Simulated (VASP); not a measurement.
# Sc2F3 (R-3m) in VASP: single point with PBE

Aim: the single point of Sc2F3 with PBE.

All numbers are computed with VASP 6.6.1; they aren't measurements. Logs are shortened: lines on timing, memory, paths and dates and some standing lists are left out, and cuts for length are marked.

## (1) The cell of the first run

The structure is trigonal, space group R-3m (No. 166). The conventional cell has a = 4.839 Å, b = 4.839 Å, c = 10.270 Å, α = 90.00°, β = 90.00°, γ = 120.00°. Sc (site symmetry -3m) has 6 F at 2.42 Å and 6 Sc at 3.28 Å within 3.3 Å. Sc (site symmetry -3m) has 6 F at 2.21 Å within 2.9 Å. Within 2.9 Å of F (site symmetry 2/m) lie 4 Sc at 2.21 to 2.42 Å and 4 F at 2.42 Å.

The cell was generated, and may not be a known phase.

## (2) Single point, PBE

File INCAR:

```
PREC = Accurate
ENCUT = 600
EDIFF = 1E-6
ISMEAR = 0
SIGMA = 0.2
LREAL = False
LASPH = True
NELM = 120
ALGO = Normal
ISIF = 2
LWAVE = False
LCHARG = True
GGA = PE
LELF = True
LVHAR = True
NBANDS = 30
GGA_COMPAT = False
```

File KPOINTS:

```
Automatic mesh
0
Gamma
  4 4 4
```

File POSCAR:

```
Sc2F3
1.0
    2.4193885479      1.3968346294      3.4234805758
   -2.4193885479      1.3968346294      3.4234805758
    0.0000000000     -2.7936692589      3.4234805758
Sc F
2 3
Direct
    0.5000000000      0.5000000000      0.5000000000
    0.0000000000      0.0000000000      0.0000000000
    0.0000000000      0.0000000000      0.5000000000
    0.5000000000      0.0000000000      0.0000000000
    0.0000000000      0.5000000000      0.0000000000
```

Potentials or basis: VASP PAW PBE potentials, release 64 (Sc_sv, F).

Started as:

```console
cat potpaw_PBE.64/Sc_sv/POTCAR potpaw_PBE.64/F/POTCAR > POTCAR
mpirun -np 1 vasp_std > vasp.out
```

OUTCAR:

```text
PREC = Accurate
   ENCUT = 600
   EDIFF = 1E-6
   ISMEAR = 0
   LREAL = False
   LASPH = True
   NELM = 120
   ISIF = 2
   GGA = PE

 ion  position               nearest neighbor table
   1  0.500  0.500  0.500-   3 2.42   3 2.42   4 2.42   4 2.42   5 2.42   5 2.42   2 3.28   2 3.28
                             2 3.28   2 3.28   2 3.28   2 3.28
   2  0.000  0.000  0.000-   4 2.21   5 2.21   5 2.21   4 2.21   3 2.21   3 2.21   1 3.28   1 3.28
                             1 3.28   1 3.28   1 3.28   1 3.28
   3  0.000  0.000  0.500-   2 2.21   2 2.21   1 2.42   1 2.42
   4  0.500  0.000  0.000-   2 2.21   2 2.21   1 2.42   1 2.42
   5  0.000  0.500  0.000-   2 2.21   2 2.21   1 2.42   1 2.42

  LATTYP: Found a trigonal (rhomboedric) cell.
 ALAT       =     4.4186884005
 COS(alpha) =     0.4004098589

  Lattice vectors:

 A1 = (   2.4193885479,   1.3968346294,   3.4234805758)
 A2 = (  -2.4193885479,   1.3968346294,   3.4234805758)
 A3 = (   0.0000000000,  -2.7936692589,   3.4234805758)

Analysis of symmetry for initial positions (statically):
=====================================================================
 Subroutine PRICEL returns:
 Original cell was already a primitive cell.

 Routine SETGRP: Setting up the symmetry group for a
 trigonal (rhombohedral) supercell.

 Subroutine GETGRP returns: Found 12 space group operations
 (whereof 12 operations were pure point group operations)
 out of a pool of 12 trial point group operations.

The static configuration has the point symmetry D_3d.

Analysis of symmetry for dynamics (positions and initial velocities):
=====================================================================
 Subroutine PRICEL returns:
 Original cell was already a primitive cell.

 Routine SETGRP: Setting up the symmetry group for a
 trigonal (rhombohedral) supercell.

 Subroutine GETGRP returns: Found 12 space group operations
 (whereof 12 operations were pure point group operations)
 out of a pool of 12 trial point group operations.

The dynamic configuration has the point symmetry D_3d.

 Subroutine INISYM returns: Found 12 space group operations
 (whereof 12 operations are pure point group operations),
 and found     1 'primitive' translations

----------------------------------------------------------------------------------------

                                     Primitive cell

  volume of cell :      69.4176

  direct lattice vectors                    reciprocal lattice vectors
[... 83 lines left out ...]
   EDIFFG = 0.1E-04   stopping-criterion for IOM
   NSW    =      0    number of steps for IOM
   IBRION =     -1    ionic relax: 0-MD 1-quasi-New 2-CG
   NFREE  =      0    steps in history (QN), initial steepest desc. (CG)
   ISIF   =      2    stress and relaxation
   ISYM   =      2    0-nonsym 1-usesym 2-fastsym
   POTIM  = 0.5000    time-step for ionic-motion
   TEBEG  =    0.0;   TEEND  =   0.0 temperature during run
   PSTRESS=    0.0 pullay stress
   NELECT =      43.0000    total number of electrons
   NUPDOWN=      -1.0000    fix difference up-down
   EMIN   =  10.00;   EMAX   =-10.00  energy-range for DOS
   EFERMI =   0.00;   METHOD = LEGACY
   ISMEAR =     0;   SIGMA  =   0.20  broadening in eV -4-tet -1-fermi 0-gaus
   EFERMI_NEDOS =   21; number of points for ismear=-14 and -15
   IALGO  =     38    algorithm
   IMIX   =      4    mixing-type and parameters
     AMIX     =   0.40;   BMIX     =  1.00
     AMIX_MAG =   1.60;   BMIX_MAG =  1.00
  volume/ion in A,a.u.               =      13.88        93.69
  Fermi-wavevector in a.u.,A,eV,Ry     =   1.395536  2.637181 26.497632  1.947521
  Thomas-Fermi vector in A             =   2.518978
   LORBIT       =      0    0 simple, 1 ext, 2 COOP (PROOUT), +10 PAW based schemes
   GGA     = PE    functional components
   LHFCALC =     F    Hartree Fock is set to
   AEXX    =    0.0000 exact exchange contribution
   IVDW    =     0    specifies the selected vdW correction
   LEPSILON=     F    determine dielectric tensor
   LRPA    =     F    only Hartree local field effects (RPA)
 non-spin polarized calculation
 Gauss-broadening in eV      SIGMA  =   0.20
  energy-cutoff  :      600.00
  volume of cell :       69.42
 maximum number of plane-waves:      2342
   NGX = 17   NGY = 17   NGZ = 17

 number of electron      43.0000024 magnetization

 Free energy of the ion-electron system (eV)
  ---------------------------------------------------
  ext. energy  EPLUGINS =         0.00000000
  ---------------------------------------------------
  free energy    TOTEN  =       -30.63017385 eV

  energy without entropy =      -30.53161178  energy(sigma->0) =      -30.58089282

 E-fermi :   4.9279     XC(G=0): -10.2905

 val. band max:        4.8187972822   @ k =   0.2500   0.2500   0.0000
 cond. band min:       4.9525223508   @ k =  -0.2500   0.2500   0.0000
 fundamental gap:      0.1337250685
 Fermi energy:         4.9279166324

 k-point     1 :       0.0000    0.0000    0.0000
  band No.  band energies     occupation
      1     -45.8718      2.00000
      2     -45.6095      2.00000
      3     -24.6469      2.00000
      4     -24.6469      2.00000
      5     -24.3705      2.00000
      6     -24.2527      2.00000
[... 418 lines left out ...]
     29       8.5608      0.00000
     30       8.7224      0.00000

------------------------ aborting loop because EDIFF is reached ----------------------------------------

  FORCE on cell =-STRESS in cart. coord.  units (eV):
  Direction    XX          YY          ZZ          XY          YZ          ZX
  --------------------------------------------------------------------------------------
  -------------------------------------------------------------------------------------
  Total        0.0902031      0.0902031      0.0999744      0.0000000     -0.0000000     -0.0000000
  in kB        2.0819122      2.0819122      2.3074356      0.0000000     -0.0000000     -0.0000000
  external PRESSURE =       2.1570866 kB  Pullay stress =       0.0000000 kB

 VOLUME and BASIS-vectors are now :
 -----------------------------------------------------------------------------
  energy-cutoff  :      600.00
  volume of cell :       69.42
      direct lattice vectors                 reciprocal lattice vectors
     2.419388548  1.396834629  3.423480576     0.206663787  0.119317393  0.097366796
    -2.419388548  1.396834629  3.423480576    -0.206663787  0.119317393  0.097366796
     0.000000000 -2.793669259  3.423480576     0.000000000 -0.238634786  0.097366796

 POSITION                                       TOTAL-FORCE (eV/Angst)
 -----------------------------------------------------------------------------------
      0.00000     -0.00000      5.13522         0.000000     -0.000000      0.000000
      0.00000      0.00000      0.00000         0.000000      0.000000     -0.000000
      0.00000     -1.39683      1.71174        -0.000000      0.000000     -0.000000
      1.20969      0.69842      1.71174         0.000000     -0.000000     -0.000000
     -1.20969      0.69842      1.71174        -0.000000      0.000000      0.000000
 -----------------------------------------------------------------------------------
    total drift:                                0.000000      0.000000      0.000000

  FREE ENERGIE OF THE ION-ELECTRON SYSTEM (eV)
  ---------------------------------------------------
  free  energy   TOTEN  =       -30.6301738498 eV

  energy  without entropy=      -30.5316117841  energy(sigma->0) =      -30.58089282
```

stdout:

```text
POSCAR found type information on POSCAR ScF
 POSCAR found :  2 types and       5 ions
 scaLAPACK will be used
 LDA part: xc-table for (Slater+PW92), standard interpolation
 POSCAR, INCAR and KPOINTS ok, starting setup
 FFT: planning ... GRIDC
 FFT: planning ... GRID_SOFT
 FFT: planning ... GRID
 WAVECAR not read
 entering main loop
```

It took 45 s on 1 thread of Intel Xeon 8481C, shared host; peak memory 0.21 GiB.

Results:

```yaml
Free_energy: -30.6302 eV
Pressure: 0.2 GPa
Band_gap_on_the_k_mesh: zero (an odd number of electrons rules out a gap without spin polarisation)
```

Caveat: the k points lie up to 0.40 Å⁻¹ apart, too coarse for converged energies and pressures of a metal; an odd number of electrons without spin polarisation forces a metal; a magnetic or distorted state may lie lower.

The gap in the log of VASP goes by the Fermi energy; the results here count the filled bands.